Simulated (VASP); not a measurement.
**SiC: single point with PBE+D3(BJ)**

System: SiC, a slab with vacuum.

```
Si C
1.0
     0.00000    6.25092    0.00000
    -5.41346   -3.12546    0.00000
     0.00000    0.00000   21.10000
Si C
4 4
Direct
  0.16667 0.33333 0.64479
  0.16505 0.83177 0.64476
  0.66560 0.33283 0.64572
  0.66512 0.83339 0.64479
  0.33226 0.16504 0.64621
  0.33229 0.66617 0.64576
  0.83340 0.16729 0.64623
  0.83115 0.66616 0.64621
```

| Item | Value |
| --- | --- |
| Program | VASP 6.6.1 |
| Task | single point |
| Functional | PBE |
| Dispersion | D3(BJ) |
| Potentials or basis | VASP PAW PBE potentials, release 64 (Si, C) |
| Cutoff | 520 eV |
| k mesh | 6 × 6 × 1 |
| Occupations | gaussian, width 0.04 eV |
| Spin | no spin polarisation |

- Largest force: 0.207 eV/Å
- Band gap on the k mesh: 2.46 eV
- Dispersion energy per atom: -0.120 eV

Forces in eV/Å, atoms in the order of the input:
```
Si   0.120  0.019  0.165
Si  -0.044 -0.114  0.168
Si   0.001  0.000  0.030
Si  -0.077  0.094  0.165
C   -0.073 -0.057 -0.131
C    0.001 -0.001 -0.133
C    0.087 -0.035 -0.132
C   -0.014  0.092 -0.131
```

Levels at points of the mesh, in eV from the valence-band top:
```csv
k point,band 12,band 13,band 14,band 15,band 16,band 17,band 18,band 19,band 20,band 21
"(0.00, 0.00, 0.00)",-1.37,-1.37,-0.71,-0.68,-0.68,2.47,2.47,2.48,3.01,3.67
"(0.50, 0.00, 0.00)",-2.65,-2.24,-2.21,-0.89,-0.87,3.29,3.31,4.03,4.05,5.35
"(0.00, 0.50, 0.00)",-2.65,-2.24,-2.21,-0.89,-0.87,3.29,3.31,4.03,4.05,5.35
"(0.50, 0.50, 0.00)",-2.65,-2.24,-2.21,-0.89,-0.87,3.29,3.31,4.03,4.05,5.35
```

It took 19 min on 1 thread of Oxide Virtual Turin-like Processor, on a shared host, peak memory 0.81 GiB.
